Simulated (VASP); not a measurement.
Here is a VASP 6.6.1 calculation.

File INCAR:

```
SYSTEM = Ga2Pt
PREC = Accurate
ENCUT = 600
EDIFF = 1E-8
ISMEAR = -1
SIGMA = 0.15
LREAL = .FALSE.
LASPH = .TRUE.
NELM = 80
ALGO = Normal
ISIF = 3
LWAVE = .FALSE.
LCHARG = .FALSE.
IBRION = 6
NFREE = 2
POTIM = 0.015
NSW = 1
KPAR = 2
```

The input KPOINTS:

```
regular mesh
0
G
  12 12 12
  0 0 0
```

File POSCAR:

```
Ga2Pt
1.0
    0.0000000000      2.9222661592      2.9222661592
    2.9222661592      0.0000000000      2.9222661592
    2.9222661592      2.9222661592      0.0000000000
Ga Pt
2 1
Direct
    0.2500000000      0.2500000000      0.2500000000
    0.7500000000      0.7500000000      0.7500000000
    0.0000000000      0.0000000000      0.0000000000
```

Potentials or basis: VASP PAW LDA potentials, release 64 (Ga_d, Pt).

Command:

```sh
$ cat potpaw_LDA.64/Ga_d/POTCAR potpaw_LDA.64/Pt/POTCAR > POTCAR
$ mpirun -np 2 vasp_std > vasp.out
```

Predict the elastic constants C11, C12, C44.

172, 144, 29 GPa.

Predict the Voigt bulk modulus.

153 GPa.

What does it give for the highest phonon frequency at Γ?

181 cm⁻¹.

Elastic tensor in Voigt notation (GPa, in the Cartesian axes of the cell as first typed):
```
172 144 144   0   0   0
144 172 144   0   0   0
144 144 172   0   0   0
  0   0   0  29   0   0
  0   0   0   0  29   0
  0   0   0   0   0  29
```

On the elastic constants: the cell is under a pressure of 2.6 GPa, the mean of the first three numbers on the first "in kB" line of OUTCAR. By convention, VASP's IBRION = 6 tables give the curvature of the energy in logarithmic strain, while the moduli and stability follow from the slopes of stress against strain. In a stressed cell the two differ by the pressure in the nine constants of the upper-left block (C11, C12, …, C33). So 2.6 GPa was added to those nine, and the others, such as C44, are unchanged. That makes C11 172 GPa in place of 170, and the Voigt bulk modulus 153 GPa in place of 151.

Caveat: the cell is under stress, which shifts elastic constants.

The LDA elastic-constant run behind this (3 atoms in its input) took 20 min of wall time on 2 MPI ranks of Intel Xeon 6975P-C (Granite Rapids). The host was shared, so the time is rough.
